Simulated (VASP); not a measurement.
# Ta2Ru (P-1) in VASP: single point with PBE

Aim: the single point of Ta2Ru with PBE.

Program: VASP 6.6.1. These are calculated values, not measurements. Logs are shortened: lines on timing, memory, paths and dates and some standing lists are left out, and cuts for length are marked.

**1. The cell of the first run**

The typed cell holds 6 atoms: a = 2.852 Å, b = 5.476 Å, c = 6.751 Å, α = 77.07°, β = 81.72°, γ = 79.53°.

**2. Single point, PBE**

The input, INCAR:

```
  PREC = Accurate
  ENCUT = 520
  EDIFF = 1E-6
  ISMEAR = 0
  SIGMA = 0.1
  LREAL = F
  LASPH = T
  NELM = 80
  ALGO = Fast
  ISIF = 2
  LWAVE = F
  LCHARG = T
  GGA = PE
  LELF = T
  LVHAR = T
  NBANDS = 45
```

The input, KPOINTS:

```
regular mesh
0
Gamma
  14 8 6
```

The input, POSCAR:

```
Ta2Ru
1.0
    2.8523658919     -0.0135153499      0.0039682824
    1.0202226794      5.3796917175     -0.0022745521
    0.9693167717      1.3560665856      6.5420294767
Ta Ru
4 2
Direct
    0.5833461009      0.5831642143      0.6714285681
    0.0766905277      0.0783899548      0.6849782302
    0.4166538991      0.4168357857      0.3285714319
    0.9233094723      0.9216100452      0.3150217698
    0.2899232367      0.2633790632      0.0008044961
    0.7100767633      0.7366209368      0.9991955039
```

Potentials or basis: VASP PAW PBE potentials, release 64 (Ta_pv, Ru_pv).

Started as:

```bash
$ cat potpaw_PBE.64/Ta_pv/POTCAR potpaw_PBE.64/Ru_pv/POTCAR > POTCAR
$ mpirun -np 1 vasp_std > vasp.out
```

OUTCAR:

```text
PREC = Accurate
   ENCUT = 520
   EDIFF = 1E-6
   ISMEAR = 0
   LREAL = F
   LASPH = T
   NELM = 80
   ISIF = 2
   GGA = PE

 ion  position               nearest neighbor table
   1  0.583  0.583  0.671-   6 2.63   5 2.64   3 2.80   2 2.85   2 2.85   4 2.85   6 3.21   5 3.22
                             3 3.23   4 3.29   2 3.30   2 3.32
   2  0.077  0.078  0.685-   6 2.72   5 2.74   1 2.85   1 2.85   3 2.85   4 2.93   6 3.06   5 3.06
                             3 3.29   1 3.30   1 3.32   4 3.36
   3  0.417  0.417  0.329-   5 2.63   6 2.64   1 2.80   4 2.85   4 2.85   2 2.85   5 3.21   6 3.22
                             1 3.23   2 3.29   4 3.30   4 3.32
   4  0.923  0.922  0.315-   5 2.72   6 2.74   3 2.85   3 2.85   1 2.85   2 2.93   5 3.06   6 3.06
                             1 3.29   3 3.30   3 3.32   2 3.36
   5  0.290  0.263  0.001-   3 2.63   1 2.64   4 2.72   2 2.74   6 2.81   6 2.92   6 3.04   4 3.06
                             2 3.06   3 3.21   1 3.22
   6  0.710  0.737  0.999-   1 2.63   3 2.64   2 2.72   4 2.74   5 2.81   5 2.92   5 3.04   2 3.06
                             4 3.06   1 3.21   3 3.22

  LATTYP: Found a triclinic cell.
 ALAT       =     5.4755769070
 B/A-ratio  =     1.4030397056
 C/A-ratio  =     0.5209315329
 COS(alpha) =     0.0029594602
 COS(beta)  =     0.1816642956
 COS(gamma) =     0.5161593207

  Lattice vectors:

 A1 = (  -1.0202226794,  -5.3796917175,   0.0022745521)
 A2 = (  -0.0509059077,  -4.0236251319,   6.5443040288)
 A3 = (  -2.8523658919,   0.0135153499,  -0.0039682824)

Analysis of symmetry for initial positions (statically):
=====================================================================
 Subroutine PRICEL returns:
 Original cell was already a primitive cell.

 Routine SETGRP: Setting up the symmetry group for a
 triclinic supercell.

 Subroutine GETGRP returns: Found  2 space group operations
 (whereof  2 operations were pure point group operations)
 out of a pool of  2 trial point group operations.

The static configuration has the point symmetry S_2 .

Analysis of symmetry for dynamics (positions and initial velocities):
=====================================================================
 Subroutine PRICEL returns:
 Original cell was already a primitive cell.

 Routine SETGRP: Setting up the symmetry group for a
 triclinic supercell.

 Subroutine GETGRP returns: Found  2 space group operations
 (whereof  2 operations were pure point group operations)
 out of a pool of  2 trial point group operations.

The dynamic configuration has the point symmetry S_2 .

 Subroutine INISYM returns: Found  2 space group operations
 (whereof  2 operations are pure point group operations),
 and found     1 'primitive' translations

----------------------------------------------------------------------------------------

                                     Primitive cell

  volume of cell :     100.4703

  direct lattice vectors                    reciprocal lattice vectors
     2.852365892 -0.013515350  0.003968282     0.350324336 -0.066452798 -0.038132026
     1.020222679  5.379691718 -0.002274552     0.000933600  0.185690874 -0.038629319
     0.969316772  1.356066586  6.542029477    -0.000212176  0.000104871  0.152867464

  length of vectors
     2.852400672  5.475576907  6.751047420     0.358604470  0.189668649  0.152867647

  position of ions in fractional coordinates (direct lattice)
     0.583346101  0.583164214  0.671428568
     0.076690528  0.078389955  0.684978230
     0.416653899  0.416835786  0.328571432
     0.923309472  0.921610045  0.315021770
     0.289923237  0.263379063  0.000804496
     0.710076763  0.736620937  0.999195504

  ion indices of the primitive-cell ions
   primitive index   ion index
                 1           1
                 2           2
                 3           3
                 4           4
                 5           5
                 6           6

----------------------------------------------------------------------------------------

 KPOINTS: regular mesh

Automatic generation of k-mesh.
 Grid dimensions read from file:
 generate k-points for:   14    8    6

 Generating k-lattice:

  Cartesian coordinates                     Fractional coordinates (reciprocal lattice)
     0.025023167 -0.004746628 -0.002723716     0.071428571 -0.000000000  0.000000000
     0.000116700  0.023211359 -0.004828665     0.000000000  0.125000000  0.000000000
    -0.000035363  0.000017478  0.025477911     0.000000000  0.000000000  0.166666667

  Length of vectors
     0.025614605  0.023708581  0.025477941

  Shift w.r.t. Gamma in fractional coordinates (k-lattice)
     0.000000000  0.000000000  0.000000000

 Subroutine IBZKPT returns following result:
 ===========================================

 Found    340 irreducible k-points:

 Following reciprocal coordinates:
            Coordinates               Weight
  0.000000  0.000000  0.000000      1.000000
  0.071429  0.000000  0.000000      2.000000
  0.142857 -0.000000  0.000000      2.000000
  0.214286 -0.000000  0.000000      2.000000
  0.285714 -0.000000  0.000000      2.000000
  0.357143 -0.000000  0.000000      2.000000
[... 16 lines left out ...]
 -0.000000  0.250000  0.000000      2.000000
  0.071429  0.250000  0.000000      2.000000
 [... further k-points ...]
   k-points           NKPTS =    340   k-points in BZ     NKDIM =    340   number of bands    NBANDS=     45
   number of dos      NEDOS =    301   number of ions     NIONS =      6
   total plane-waves  NPLWV =  50400
   dimension x,y,z NGX =    24 NGY =   42 NGZ =   50
   dimension x,y,z NGXF=    48 NGYF=   84 NGZF=  100
   ions per type =               4   2
   NGX,Y,Z   is equivalent  to a cutoff of  13.99, 12.75, 12.31 a.u.
   NGXF,Y,Z  is equivalent  to a cutoff of  27.98, 25.50, 24.63 a.u.
 SYSTEM =  unknown system
   PREC   = accura    normal or accurate (medium, high low for compatibility)
   ISTART =      0    job   : 0-new  1-cont  2-samecut
   ICHARG =      2    charge: 1-file 2-atom 10-const
   ISPIN  =      1    spin polarized calculation?
   LNONCOLLINEAR =      F non collinear calculations
   LSORBIT =      F    spin-orbit coupling
   LASPH  =      T    aspherical Exc in radial PAW
   ENCUT  =  520.0 eV  38.22 Ry    6.18 a.u.   5.30 10.18 12.55*2*pi/ulx,y,z
   NELM   =     80;   NELMIN=  2; NELMDL= -5     # of ELM steps
   EDIFF  = 0.1E-05   stopping-criterion for ELM
   LREAL  =      F    real-space projection
   EDIFFG = 0.1E-04   stopping-criterion for IOM
   NSW    =      0    number of steps for IOM
   IBRION =     -1    ionic relax: 0-MD 1-quasi-New 2-CG
   NFREE  =      0    steps in history (QN), initial steepest desc. (CG)
   ISIF   =      2    stress and relaxation
   ISYM   =      2    0-nonsym 1-usesym 2-fastsym
   POTIM  = 0.5000    time-step for ionic-motion
   TEBEG  =    0.0;   TEEND  =   0.0 temperature during run
   PSTRESS=    0.0 pullay stress
   NELECT =      72.0000    total number of electrons
   NUPDOWN=      -1.0000    fix difference up-down
   EMIN   =  10.00;   EMAX   =-10.00  energy-range for DOS
   EFERMI =   0.00;   METHOD = LEGACY
   ISMEAR =     0;   SIGMA  =   0.10  broadening in eV -4-tet -1-fermi 0-gaus
   EFERMI_NEDOS =   21; number of points for ismear=-14 and -15
   IALGO  =     68    algorithm
   IMIX   =      4    mixing-type and parameters
     AMIX     =   0.40;   BMIX     =  1.00
     AMIX_MAG =   1.60;   BMIX_MAG =  1.00
  volume/ion in A,a.u.               =      16.75       113.00
  Fermi-wavevector in a.u.,A,eV,Ry     =   1.465007  2.768462 29.201454  2.146246
  Thomas-Fermi vector in A             =   2.580916
   LORBIT       =      0    0 simple, 1 ext, 2 COOP (PROOUT), +10 PAW based schemes
   GGA     = PE    functional components
   LHFCALC =     F    Hartree Fock is set to
   AEXX    =    0.0000 exact exchange contribution
   IVDW    =     0    specifies the selected vdW correction
   LEPSILON=     F    determine dielectric tensor
   LRPA    =     F    only Hartree local field effects (RPA)
 non-spin polarized calculation
 RMM-DIIS sequential band-by-band and
 Gauss-broadening in eV      SIGMA  =   0.10
  energy-cutoff  :      520.00
  volume of cell :      100.47
 maximum number of plane-waves:      2729
 NGX is ok and might be reduce to    24
   NGX = 11   NGY = 21   NGZ = 25

 number of electron      71.9999994 magnetization

 Free energy of the ion-electron system (eV)
  ---------------------------------------------------
  ext. energy  EPLUGINS =         0.00000000
  ---------------------------------------------------
  free energy    TOTEN  =       -66.51123625 eV

  energy without entropy =      -66.48491064  energy(sigma->0) =      -66.49807345

 E-fermi :   7.5711     XC(G=0): -12.9576

 val. band max:        7.5706904809   @ k =   0.3571   0.2500   0.5000
 cond. band min:       7.5715777913   @ k =   0.3571   0.2500   0.0000
 fundamental gap:      0.0008873104
 Fermi energy:         7.5711188670

 k-point     1 :       0.0000    0.0000    0.0000
  band No.  band energies     occupation
      1     -35.3005      2.00000
      2     -35.1868      2.00000
      3     -35.1442      2.00000
      4     -35.0232      2.00000
      5     -34.9432      2.00000
      6     -34.8640      2.00000
[... 37 lines left out ...]
     44      11.0054      0.00000
     45      11.1219      0.00000

 k-point     2 :       0.0714    0.0000    0.0000
  band No.  band energies     occupation
      1     -35.2954      2.00000
      2     -35.1847      2.00000
      3     -35.1430      2.00000
      4     -35.0295      2.00000
      5     -34.9577      2.00000
      6     -34.8760      2.00000
[... 37 lines left out ...]
     44      10.8056      0.00000
     45      10.9400      0.00000

 k-point     3 :       0.1429   -0.0000    0.0000
  band No.  band energies     occupation
      1     -35.2807      2.00000
      2     -35.1784      2.00000
      3     -35.1397      2.00000
      4     -35.0496      2.00000
      5     -34.9979      2.00000
      6     -34.9072      2.00000
[... 997 lines left out ...]
     44      10.7360      0.00000
     45      10.9781      0.00000

 k-point    24 :       0.0714    0.2500    0.0000
  band No.  band energies     occupation
      1     -35.2681      2.00000
      2     -35.1814      2.00000
      3     -35.1463      2.00000
      4     -35.0546      2.00000
      5     -34.9528      2.00000
      6     -34.8842      2.00000
[... 37 lines left out ...]
     44      10.9253      0.00000
     45      10.9612      0.00000

 [... further k-points ...]

------------------------ aborting loop because EDIFF is reached ----------------------------------------

  FORCE on cell =-STRESS in cart. coord.  units (eV):
  Direction    XX          YY          ZZ          XY          YZ          ZX
  --------------------------------------------------------------------------------------
  -------------------------------------------------------------------------------------
  Total        0.0564882      0.0564395      0.1030423      0.0083987      0.0026692      0.0010698
  in kB        0.9008051      0.9000281      1.6431932      0.1339326      0.0425658      0.0170592
  external PRESSURE =       1.1480088 kB  Pullay stress =       0.0000000 kB

 VOLUME and BASIS-vectors are now :
 -----------------------------------------------------------------------------
  energy-cutoff  :      520.00
  volume of cell :      100.47
      direct lattice vectors                 reciprocal lattice vectors
     2.852365892 -0.013515350  0.003968282     0.350324336 -0.066452798 -0.038132026
     1.020222679  5.379691718 -0.002274552     0.000933600  0.185690874 -0.038629319
     0.969316772  1.356066586  6.542029477    -0.000212176  0.000104871  0.152867464

 POSITION                                       TOTAL-FORCE (eV/Angst)
 -----------------------------------------------------------------------------------
      2.90970      4.03986      4.39349         0.000192     -0.000474     -0.009293
      0.96269      1.34955      4.48127         0.001119      0.000965     -0.001585
      1.93220      2.68238      2.15023        -0.000192      0.000474      0.009293
      3.87922      5.37269      2.06245        -0.001119     -0.000965      0.001585
      1.09645      1.41407      0.00581        -0.002346     -0.003298     -0.000965
      3.74545      5.30817      6.53791         0.002346      0.003298      0.000965
 -----------------------------------------------------------------------------------
    total drift:                                0.000000      0.000000      0.000000

  FREE ENERGIE OF THE ION-ELECTRON SYSTEM (eV)
  ---------------------------------------------------
  free  energy   TOTEN  =       -66.5112362512 eV

  energy  without entropy=      -66.4849106441  energy(sigma->0) =      -66.49807345
```

It took 56 min on 1 thread of Oxide Virtual Turin-like, shared host; peak memory 1.1 GiB.

Results:

```
Free energy            : -66.5112 eV
Pressure               : 0.1 GPa
Largest force          : 0.009 eV/Å
Band gap on the k mesh : zero (bands 36 and 37 overlap by 1.38 eV)
```

Forces on the atoms (eV/Å):
```
Ta   0.000  0.000 -0.009
Ta   0.001  0.001 -0.002
Ta   0.000  0.000  0.009
Ta  -0.001 -0.001  0.002
Ru  -0.002 -0.003 -0.001
Ru   0.002  0.003  0.001
```

Caveat: spin-orbit coupling is left out, which moves the levels of the heavy elements.
